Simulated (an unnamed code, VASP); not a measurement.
MgO in VASP and in the unnamed code

```xyz
4
Lattice="3.5207 0.0000 0.0000 -1.7604 3.0490 0.0000 0.0000 0.0000 4.2374" Properties=species:S:1:pos:R:3 pbc="T T T"
Mg    1.7604    1.0163    3.1781
Mg    0.0000    2.0327    1.0594
O     1.7604    1.0163    1.0594
O     0.0000    2.0327    3.1781
```

Alike in both runs: task single point; functional HSE06; k mesh 6 × 6 × 4; occupations gaussian, width 0.02 eV; no spin polarisation.

|  | VASP | unnamed code |
| --- | --- | --- |
| version | VASP 6.6.1 | unnamed code |
| potentials or method | VASP PAW PBE potentials, release 64 (Mg, O) | scalar-relativistic, plane waves, PAW |
| plane-wave cutoff (eV) | 520 | 420 |
| valence electrons in the cell | 16 | 32 |

```tsv
	VASP	unnamed code	unnamed code less VASP
gap on the k mesh at the Fermi level (eV)	4.82	4.85	+0.031
least direct gap on the mesh (eV)	4.82	4.85	+0.031
pressure (GPa)	-4.5	-4.4	+0.18
traceless stress, the component that is largest in VASP (GPa)	-0.48	-0.41	+0.071
```

The functional is the same, so the differences come from potentials, cutoffs and numerics. VASP's potentials hold 16 valence electrons a cell and the unnamed code's 32, so a difference there can come from the potentials and not from the codes. The unnamed code's warnings: stress exchange threshold loose, stress scf threshold loose.

Run times:

- unnamed code: 207 s of wall time on 1 thread of an Arm Neoverse V2, started by `dft run input.yaml --threads 1 --pin off --max-ram 2560MiB --backend cpu --events-out ev --progress --plain --runs-dir out`.

Each time is that of a single run on a host shared with other jobs, which can slow it. A run may also have computed things that aren't shown. The unnamed code was a development build.
